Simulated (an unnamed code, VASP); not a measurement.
**Cu2O in VASP and in the unnamed code**

Contents of INCAR:

```
SYSTEM = Cu2O
PREC = Accurate
ENCUT = 600
EDIFF = 1E-6
ISMEAR = 0
SIGMA = 0.05
LREAL = .FALSE.
LASPH = .TRUE.
NELM = 120
ALGO = Normal
ISIF = 2
LWAVE = .FALSE.
LCHARG = .TRUE.
GGA = PS
LELF = .TRUE.
LVHAR = .TRUE.
NBANDS = 37
GGA_COMPAT = .FALSE.
```

File KPOINTS:

```
regular mesh
0
G
  8 8 8
  0 0 0
```

Contents of POSCAR:

```
Cu2O
1.0
    4.3912469131      0.0000000000      0.0000000000
    0.0000000000      4.3912469131      0.0000000000
    0.0000000000      0.0000000000      3.8845645770
Cu O
4 2
Direct
    0.2500000000      0.2500000000      0.2500000000
    0.2500000000      0.7500000000      0.7500000000
    0.7500000000      0.7500000000      0.2500000000
    0.7500000000      0.2500000000      0.7500000000
    0.0000000000      0.0000000000      0.0000000000
    0.5000000000      0.5000000000      0.5000000000
```

Input for the unnamed code:

```yaml
crystal:
  lattice:
    - [4.3912469131, 0.0, 0.0]
    - [0.0, 4.3912469131, 0.0]
    - [0.0, 0.0, 3.884564577]
  atoms:
    - { symbol: Cu, position: [0.25, 0.25, 0.25] }
    - { symbol: Cu, position: [0.25, 0.75, 0.75] }
    - { symbol: Cu, position: [0.75, 0.75, 0.25] }
    - { symbol: Cu, position: [0.75, 0.25, 0.75] }
    - { symbol: O, position: [0.0, 0.0, 0.0] }
    - { symbol: O, position: [0.5, 0.5, 0.5] }
basis:
  ecutwfc: 420
kpoints:
  mp_grid: { grid: [8, 8, 8] }
hamiltonian:
  xc: pbesol
scf:
  occupations: { method: gaussian, width: 0.05 }
output:
  forces: true
  stress: true
  eigenvalues: true
```

Change from the starting cell: strain +0.040 along x and y, -0.080 along z, atoms carried along.

Alike in both runs: task single point; functional PBEsol; k mesh 8 × 8 × 8; occupations gaussian, width 0.05 eV; no spin polarisation.

```csv
,VASP,unnamed code
version,VASP 6.6.1,unnamed code
potentials or method,"VASP PAW PBE potentials, release 64 (Cu, O), cutoff 600 eV","scalar-relativistic, plane waves, PAW"
valence electrons in the cell,56,88
```

VASP gave:

| Property | Result |
| --- | --- |
| gap on the k mesh at the Fermi level (eV) | 0.38 |
| least direct gap on the mesh (eV) | 0.38 |
| pressure (GPa) | 0.7 |
| traceless stress, the component that is largest in VASP (GPa) | 1.13 |

Q: What did the unnamed code give for the same quantities?

A: gap on the k mesh at the Fermi level (eV): 0.36; least direct gap on the mesh (eV): 0.36; pressure (GPa): -0.1; traceless stress, the component that is largest in VASP (GPa): 1.29.

VASP's potentials were made for PBE, not for PBEsol. VASP's potentials hold 56 valence electrons a cell and the unnamed code's 88, so a difference there can come from the potentials and not from the codes.

How long it took:

|  | VASP | unnamed code |
| --- | --- | --- |
| wall time | not given | 8.5 s |
| run on | 1 core | 2 threads |
| processor | Intel Xeon 8259CL | Arm Neoverse V1 |
| launch command | `mpirun -np 1 vasp_std > vasp.out` | `dft run input.yaml --threads 2 --pin off --max-ram 5120MiB --backend cpu --events-out ev --progress --plain --runs-dir out` |

Each time is that of a single run on a host shared with other jobs, which can slow it. A run may also have computed things that aren't shown. The unnamed code was a development build. These times show the scale of the cost.
